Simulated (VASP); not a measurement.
Set up this calculation in VASP 6.6.1, as the native input.

```yaml
Task: single point
Functional: r2SCAN
Dispersion: rVV10
Potentials_or_basis: VASP PAW PBE potentials, release 64 (S, Mo_sv, B, P)
Cutoff: 460 eV
k_mesh: 12 × 12 × 1
Occupations: gaussian, width 0.04 eV
Spin: no spin polarisation
Dipole_correction: yes
Further_INCAR_settings: ALGO = Normal; EDIFF = 1e-06; NBANDS = 25
```

BMoPS2 (an interface model):

```
CELL_PARAMETERS angstrom
3.18728 0.00000 0.00000
-1.59364 2.76027 0.00000
0.00000 0.00000 21.32000
ATOMIC_POSITIONS crystal
S 0.66667 0.33333 0.34330
S 0.66667 0.33333 0.48881
Mo 0.33333 0.66667 0.41604
B 0.33333 0.66667 0.66155
P 0.66667 0.33333 0.66160
```

One way to write it, as run:

POSCAR

```
BMoPS2
1.0
    3.1872808106      0.0000000000      0.0000000000
   -1.5936404053      2.7602661510      0.0000000000
    0.0000000000      0.0000000000     21.3200000000
S Mo B P
2 1 1 1
Direct
    0.6666666667      0.3333333333      0.3432957384
    0.6666666667      0.3333333333      0.4888106733
    0.3333333333      0.6666666667      0.4160398602
    0.3333333333      0.6666666667      0.6615503016
    0.6666666667      0.3333333333      0.6615979856
```

INCAR.step1

```
SYSTEM = BMoPS2
  PREC = Accurate
  ENCUT = 460
  ISMEAR = 0
  SIGMA = 0.04
  LREAL = .False.
  LASPH = .True.
  NELM = 120
  LDIPOL = .True.
  IDIPOL = 3
  DIPOL = 0.5 0.5 0.514
  NBANDS = 25
  GGA = PE
  ALGO = Normal
  EDIFF = 1E-5
  LWAVE = .True.
  LCHARG = .False.
  GGA_COMPAT = .False.
  NELMDL = -8
```

INCAR.step2

```
SYSTEM = BMoPS2
  PREC = Accurate
  ENCUT = 460
  EDIFF = 1E-6
  ISMEAR = 0
  SIGMA = 0.04
  LREAL = .False.
  LASPH = .True.
  NELM = 120
  ALGO = Normal
  ISIF = 2
  LWAVE = .False.
  LCHARG = .False.
  LDIPOL = .True.
  IDIPOL = 3
  DIPOL = 0.5 0.5 0.514
  METAGGA = R2SCAN
  LMIXTAU = .True.
  LUSE_VDW = .True.
  IVDW_NL = 2
  BPARAM = 11.95
  CPARAM = 0.0093
  NBANDS = 25
  ISTART = 1
  GGA_COMPAT = .False.
```

KPOINTS

```
Automatic mesh
0
Gamma
  12 12 1
  0 0 0
```

Potentials or basis: VASP PAW PBE potentials, release 64 (S, Mo_sv, B, P).

Run with:

```console
$ cat potpaw_PBE.64/S/POTCAR potpaw_PBE.64/Mo_sv/POTCAR potpaw_PBE.64/B/POTCAR potpaw_PBE.64/P/POTCAR > POTCAR
$ cp INCAR.step1 INCAR
$ mpirun -np 1 vasp_std > vasp.out
$ cp INCAR.step2 INCAR
$ mpirun -np 1 vasp_std > vasp.out
```

It gave:

| Quantity | Value |
| --- | --- |
| Largest force | 0.014 eV/Å |
| Band gap on the k mesh | 0.90 eV |

Caveat: the PAW data sets were made with another functional, which shifts forces and pressure a little.

Run time: 12 min on 1 thread of AMD EPYC 7R43 64-Core Processor (Zen 3) (shared host), peak memory 0.62 GiB.
